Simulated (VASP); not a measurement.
# AlCu3 (Pmmm) in VASP: relaxation of cell and atoms with PBE

Aim: the relaxation of cell and atoms of AlCu3 with PBE.

Everything below comes from runs of VASP 6.6.1. Logs are shortened: lines on timing, memory, paths and dates and some standing lists are left out, and cuts for length are marked.

## 1. The cell of the first run

The structure is orthorhombic, space group Pmmm (No. 47). The conventional cell has a = 2.676 Å, b = 3.665 Å, c = 5.149 Å, α = 90.00°, β = 90.00°, γ = 90.00°. Al (site symmetry mmm) has 10 Cu at 2.57 to 2.62 Å and 2 Al at 2.68 Å within 3.4 Å. Within 3.3 Å of Cu (site symmetry mm2) lie 8 Cu at 2.54 to 2.68 Å and 4 Al at 2.62 Å. Cu (site symmetry mmm) has 2 Al at 2.57 Å and 10 Cu at 2.60 to 2.68 Å within 3.4 Å.

## 2. Relaxation of cell and atoms, PBE

INCAR reads:

```
SYSTEM = AlCu3
PREC     = Accurate       ! precision mode
ENCUT    = 600            ! plane-wave cutoff, eV
EDIFF    = 1E-7           ! SCF threshold, eV
ISMEAR   = 0              ! smearing method
SIGMA    = 0.1            ! smearing width, eV
LREAL    = .False.        ! projectors in reciprocal space
LASPH    = .True.         ! aspherical terms in the spheres
NELM     = 100            ! most SCF steps
ALGO     = Fast           ! electronic algorithm
ISIF     = 3              ! what is computed and relaxed
LWAVE    = .False.        ! write WAVECAR
LCHARG   = .False.        ! write CHGCAR
GGA      = PE             ! functional
IBRION   = 2              ! ionic algorithm
NSW      = 100            ! ionic steps
EDIFFG   = -0.01          ! ionic threshold
```

KPOINTS reads:

```
Automatic mesh
0
Gamma
  18 12 10
  0 0 0
```

POSCAR reads:

```
AlCu3
1.0
    2.6761974710      0.0000000000      0.0000000000
    0.0000000000      3.6650061454      0.0000000000
    0.0000000000      0.0000000000      5.1494763625
Al Cu
1 3
Direct
    0.5000000000      0.5000000000      0.0000000000
    0.0000000000      0.0000000000      0.7463736070
    0.0000000000      0.0000000000      0.2536263930
    0.5000000000      0.5000000000      0.5000000000
```

Potentials or basis: VASP PAW PBE potentials, release 64 (Al, Cu).

On the command line:

```sh
$ cat potpaw_PBE.64/Al/POTCAR potpaw_PBE.64/Cu/POTCAR > POTCAR
$ mpirun -np 1 vasp_std > vasp.out
```

OUTCAR:

```text
SYSTEM = AlCu3
   PREC = Accurate
   ENCUT = 600
   EDIFF = 1E-7
   ISMEAR = 0
   LREAL = .False.
   LASPH = .True.
   NELM = 100
   ISIF = 3
   GGA = PE
   IBRION = 2
   NSW = 100
   EDIFFG = -0.01

 ion  position               nearest neighbor table
   1  0.500  0.500  0.000-   4 2.57   4 2.57   2 2.62   3 2.62   2 2.62   3 2.62   2 2.62   3 2.62
                             2 2.62   3 2.62
   2  0.000  0.000  0.746-   3 2.54   4 2.60   4 2.60   4 2.60   4 2.60   3 2.61   1 2.62   1 2.62
                             1 2.62   1 2.62
   3  0.000  0.000  0.254-   2 2.54   4 2.60   4 2.60   4 2.60   4 2.60   2 2.61   1 2.62   1 2.62
                             1 2.62   1 2.62
   4  0.500  0.500  0.500-   1 2.57   1 2.57   3 2.60   2 2.60   2 2.60   3 2.60   2 2.60   3 2.60
                             2 2.60   3 2.60

  LATTYP: Found a simple orthorhombic cell.
 ALAT       =     2.6761974710
 B/A-ratio  =     1.3694827026
 C/A-ratio  =     1.9241765297

  Lattice vectors:

 A1 = (   2.6761974710,   0.0000000000,   0.0000000000)
 A2 = (   0.0000000000,   3.6650061454,   0.0000000000)
 A3 = (   0.0000000000,   0.0000000000,   5.1494763625)

Analysis of symmetry for initial positions (statically):
=====================================================================
 Subroutine PRICEL returns:
 Original cell was already a primitive cell.

 Routine SETGRP: Setting up the symmetry group for a
 simple orthorhombic supercell.

 Subroutine GETGRP returns: Found  8 space group operations
 (whereof  8 operations were pure point group operations)
 out of a pool of  8 trial point group operations.

The static configuration has the point symmetry D_2h.

Analysis of symmetry for dynamics (positions and initial velocities):
=====================================================================
 Subroutine PRICEL returns:
 Original cell was already a primitive cell.

 Routine SETGRP: Setting up the symmetry group for a
 simple orthorhombic supercell.

 Subroutine GETGRP returns: Found  8 space group operations
 (whereof  8 operations were pure point group operations)
 out of a pool of  8 trial point group operations.

The dynamic configuration has the point symmetry D_2h.

 Subroutine INISYM returns: Found  8 space group operations
 (whereof  8 operations are pure point group operations),
 and found     1 'primitive' translations

----------------------------------------------------------------------------------------

                                     Primitive cell

  volume of cell :      50.5075

  direct lattice vectors                    reciprocal lattice vectors
     2.676197471  0.000000000  0.000000000     0.373664504  0.000000000  0.000000000
     0.000000000  3.665006145  0.000000000     0.000000000  0.272850839  0.000000000
     0.000000000  0.000000000  5.149476362     0.000000000  0.000000000  0.194194502

  length of vectors
     2.676197471  3.665006145  5.149476362     0.373664504  0.272850839  0.194194502

  position of ions in fractional coordinates (direct lattice)
     0.500000000  0.500000000  0.000000000
     0.000000000  0.000000000  0.746373607
     0.000000000  0.000000000  0.253626393
     0.500000000  0.500000000  0.500000000

  ion indices of the primitive-cell ions
   primitive index   ion index
                 1           1
                 2           2
                 3           3
                 4           4

----------------------------------------------------------------------------------------

 KPOINTS: Automatic mesh

Automatic generation of k-mesh.
 Grid dimensions read from file:
 generate k-points for:   18   12   10

 Generating k-lattice:

  Cartesian coordinates                     Fractional coordinates (reciprocal lattice)
     0.020759139  0.000000000  0.000000000     0.055555556  0.000000000  0.000000000
     0.000000000  0.022737570  0.000000000     0.000000000  0.083333333  0.000000000
     0.000000000  0.000000000  0.019419450     0.000000000  0.000000000  0.100000000

  Length of vectors
     0.020759139  0.022737570  0.019419450

  Shift w.r.t. Gamma in fractional coordinates (k-lattice)
     0.000000000  0.000000000  0.000000000

 Subroutine IBZKPT returns following result:
 ===========================================

 Found    420 irreducible k-points:

 Following reciprocal coordinates:
            Coordinates               Weight
  0.000000  0.000000  0.000000      1.000000
  0.055556  0.000000  0.000000      2.000000
  0.111111  0.000000  0.000000      2.000000
  0.166667  0.000000  0.000000      2.000000
  0.222222  0.000000  0.000000      2.000000
  0.277778  0.000000  0.000000      2.000000
[... 16 lines left out ...]
  0.111111  0.166667  0.000000      4.000000
  0.166667  0.166667  0.000000      4.000000
 [... further k-points ...]
   k-points           NKPTS =    420   k-points in BZ     NKDIM =    420   number of bands    NBANDS=     22
   number of dos      NEDOS =    301   number of ions     NIONS =      4
   total plane-waves  NPLWV =  30240
   dimension x,y,z NGX =    24 NGY =   30 NGZ =   42
   dimension x,y,z NGXF=    48 NGYF=   60 NGZF=   84
   ions per type =               1   3
   NGX,Y,Z   is equivalent  to a cutoff of  14.91, 13.61, 13.56 a.u.
   NGXF,Y,Z  is equivalent  to a cutoff of  29.82, 27.22, 27.12 a.u.
 SYSTEM =  AlCu3
   PREC   = accura    normal or accurate (medium, high low for compatibility)
   ISTART =      0    job   : 0-new  1-cont  2-samecut
   ICHARG =      2    charge: 1-file 2-atom 10-const
   ISPIN  =      1    spin polarized calculation?
   LNONCOLLINEAR =      F non collinear calculations
   LSORBIT =      F    spin-orbit coupling
   LASPH  =      T    aspherical Exc in radial PAW
   ENCUT  =  600.0 eV  44.10 Ry    6.64 a.u.   5.35  7.32 10.28*2*pi/ulx,y,z
   NELM   =    100;   NELMIN=  2; NELMDL= -5     # of ELM steps
   EDIFF  = 0.1E-06   stopping-criterion for ELM
   LREAL  =      F    real-space projection
   EDIFFG = -.1E-01   stopping-criterion for IOM
   NSW    =    100    number of steps for IOM
   IBRION =      2    ionic relax: 0-MD 1-quasi-New 2-CG
   NFREE  =      1    steps in history (QN), initial steepest desc. (CG)
   ISIF   =      3    stress and relaxation
   ISYM   =      2    0-nonsym 1-usesym 2-fastsym
   POTIM  = 0.5000    time-step for ionic-motion
   TEBEG  =    0.0;   TEEND  =   0.0 temperature during run
   PSTRESS=    0.0 pullay stress
   NELECT =      36.0000    total number of electrons
   NUPDOWN=      -1.0000    fix difference up-down
   EMIN   =  10.00;   EMAX   =-10.00  energy-range for DOS
   EFERMI =   0.00;   METHOD = LEGACY
   ISMEAR =     0;   SIGMA  =   0.10  broadening in eV -4-tet -1-fermi 0-gaus
   EFERMI_NEDOS =   21; number of points for ismear=-14 and -15
   IALGO  =     68    algorithm
   IMIX   =      4    mixing-type and parameters
     AMIX     =   0.40;   BMIX     =  1.00
     AMIX_MAG =   1.60;   BMIX_MAG =  1.00
  volume/ion in A,a.u.               =      12.63        85.21
  Fermi-wavevector in a.u.,A,eV,Ry     =   1.462369  2.763477 29.096380  2.138524
  Thomas-Fermi vector in A             =   2.578591
   LORBIT       =      0    0 simple, 1 ext, 2 COOP (PROOUT), +10 PAW based schemes
   GGA     = PE    functional components
   LHFCALC =     F    Hartree Fock is set to
   AEXX    =    0.0000 exact exchange contribution
   IVDW    =     0    specifies the selected vdW correction
   LEPSILON=     F    determine dielectric tensor
   LRPA    =     F    only Hartree local field effects (RPA)
 conjugate gradient relaxation of ions
 non-spin polarized calculation
 RMM-DIIS sequential band-by-band and
 Gauss-broadening in eV      SIGMA  =   0.10
  energy-cutoff  :      600.00
  volume of cell :       50.51
 maximum number of plane-waves:      1716
 NGX is ok and might be reduce to    24
   NGX = 11   NGY = 15   NGZ = 21

--------------------------------------- Ionic step        1  -------------------------------------------

 number of electron      36.0000000 magnetization

 Free energy of the ion-electron system (eV)
  ---------------------------------------------------
  ext. energy  EPLUGINS =         0.00000000
  ---------------------------------------------------
  free energy    TOTEN  =       -15.46167894 eV

  energy without entropy =      -15.45601114  energy(sigma->0) =      -15.45884504

------------------------ aborting loop because EDIFF is reached ----------------------------------------

  FORCE on cell =-STRESS in cart. coord.  units (eV):
  Direction    XX          YY          ZZ          XY          YZ          ZX
  --------------------------------------------------------------------------------------
  -------------------------------------------------------------------------------------
  Total       -0.0013923     -0.4002090      0.6881708     -0.0000000      0.0000000      0.0000000
  in kB       -0.0441672    -12.6952578     21.8298556     -0.0000000      0.0000000      0.0000000
  external PRESSURE =       3.0301435 kB  Pullay stress =       0.0000000 kB
[... 95 lines left out ...]
  FREE ENERGIE OF THE ION-ELECTRON SYSTEM (eV)
  ---------------------------------------------------
  free  energy   TOTEN  =       -15.4723229939 eV

  energy  without entropy=      -15.4669985133  energy(sigma->0) =      -15.46966075

[... ionic steps 4 to 9 ...]

--------------------------------------- Ionic step       10  -------------------------------------------

 number of electron      36.0000018 magnetization

------------------------ aborting loop because EDIFF is reached ----------------------------------------
[... 71 lines left out ...]
--------------------------------------- Ionic step       12  -------------------------------------------

 number of electron      36.0000016 magnetization

 Free energy of the ion-electron system (eV)
  ---------------------------------------------------
  ext. energy  EPLUGINS =         0.00000000
  ---------------------------------------------------
  free energy    TOTEN  =       -15.48494181 eV

  energy without entropy =      -15.48013327  energy(sigma->0) =      -15.48253754

 E-fermi :   8.1141     XC(G=0): -12.0633

 val. band max:        8.1044842106   @ k =   0.5000   0.4167   0.5000
 cond. band min:       8.1213607769   @ k =   0.3889   0.0000   0.1000
 fundamental gap:      0.0168765663
 Fermi energy:         8.1141350727

 k-point     1 :       0.0000    0.0000    0.0000
  band No.  band energies     occupation
      1      -2.2913      2.00000
      2       2.3579      2.00000
      3       2.8352      2.00000
      4       3.4890      2.00000
      5       3.8160      2.00000
      6       4.1818      2.00000
[... 589 lines left out ...]
     21      13.7172      0.00000
     22      14.2353      0.00000

 [... further k-points ...]

------------------------ aborting loop because EDIFF is reached ----------------------------------------

  FORCE on cell =-STRESS in cart. coord.  units (eV):
  Direction    XX          YY          ZZ          XY          YZ          ZX
  --------------------------------------------------------------------------------------
  -------------------------------------------------------------------------------------
  Total       -0.0292834     -0.0035526      0.0192460     -0.0000000      0.0000000      0.0000000
  in kB       -0.9268792     -0.1124474      0.6091753     -0.0000000      0.0000000      0.0000000
  external PRESSURE =      -0.1433837 kB  Pullay stress =       0.0000000 kB
[... 19 lines left out ...]
  FREE ENERGIE OF THE ION-ELECTRON SYSTEM (eV)
  ---------------------------------------------------
  free  energy   TOTEN  =       -15.4849418090 eV

  energy  without entropy=      -15.4801332658  energy(sigma->0) =      -15.48253754

 reached required accuracy - stopping structural energy minimisation
```

Wall time 1.8 h (1 thread of Oxide Virtual Turin-like, shared host); peak memory 0.55 GiB.

What came out:

| Property | Result |
| --- | --- |
| Free energy | -15.4849 eV |
| Relaxed volume | 12.65 Å³/atom |
| Relaxed cell | a = 2.752 Å, b = 3.448 Å, c = 5.333 Å, α = 90.00°, β = 90.00°, γ = 90.00° |
| Space group after relaxing (to 0.1 Å) | Pmmm (No. 47) |
| Energy gained by relaxing | 5.8 meV/atom |
| Ionic steps | 12 |
| Pressure after relaxing | 0.0 GPa |
| Largest force after relaxing | 0.003 eV/Å |
| Band gap on the k mesh | zero (bands 18 and 19 overlap by 5.14 eV) |

Forces in eV/Å, atoms in the order of the input:
```
Al   0.000  0.000  0.000
Cu   0.000  0.000 -0.003
Cu   0.000  0.000  0.003
Cu   0.000  0.000  0.000
```

Step by step:
| step | energy change (eV) | largest force (eV/Å) | pressure (GPa) | volume (Å³) |
| --- | --- | --- | --- | --- |
| 1 | 0.0000 | 0.0586 | 0.30 | 50.51 |
| 2 | -0.0067 | 0.0198 | -0.03 | 50.68 |
| 3 | -0.0106 | 0.0209 | -0.55 | 50.88 |
| 4 | -0.0109 | 0.0333 | -0.71 | 50.95 |
| 5 | -0.0149 | 0.0377 | 0.36 | 50.52 |
| 6 | -0.0155 | 0.0403 | 0.86 | 50.32 |
| 7 | -0.0186 | 0.0325 | 0.64 | 50.41 |
| 8 | -0.0217 | 0.0204 | 0.35 | 50.55 |
| 9 | -0.0227 | 0.0002 | -0.30 | 50.80 |
| 10 | -0.0231 | 0.0074 | -0.28 | 50.72 |
| 11 | -0.0232 | 0.0003 | 0.08 | 50.57 |
| 12 | -0.0233 | 0.0031 | -0.01 | 50.62 |

Final structure:
```
CELL_PARAMETERS angstrom
2.75243 0.00000 0.00000
0.00000 3.44831 0.00000
0.00000 0.00000 5.33320
ATOMIC_POSITIONS crystal
Al 0.50000 0.50000 0.00000
Cu 0.00000 0.00000 0.74634
Cu 0.00000 0.00000 0.25366
Cu 0.50000 0.50000 0.50000
```

Levels at points of the mesh, in eV from the Fermi level:
```csv
k point,band 16,band 17,band 18,band 19,band 20,band 21
"(0.00, 0.00, 0.00)",-2.18,-2.08,-1.43,1.25,5.13,7.47
"(0.50, 0.00, 0.00)",-1.83,-1.64,-0.86,-0.37,3.19,3.87
"(0.00, 0.50, 0.00)",-2.27,-2.21,-2.09,-1.80,1.58,1.60
"(0.50, 0.50, 0.00)",-2.25,-2.07,0.38,1.13,3.58,3.81
"(0.00, 0.00, 0.50)",-2.40,-2.06,2.89,3.00,3.09,3.76
"(0.50, 0.00, 0.50)",-2.10,-1.69,-1.19,-1.04,6.77,7.14
"(0.00, 0.50, 0.50)",-2.15,-2.11,-2.09,-2.08,5.22,5.66
"(0.50, 0.50, 0.50)",-0.13,-0.08,0.15,0.26,0.51,0.88
```
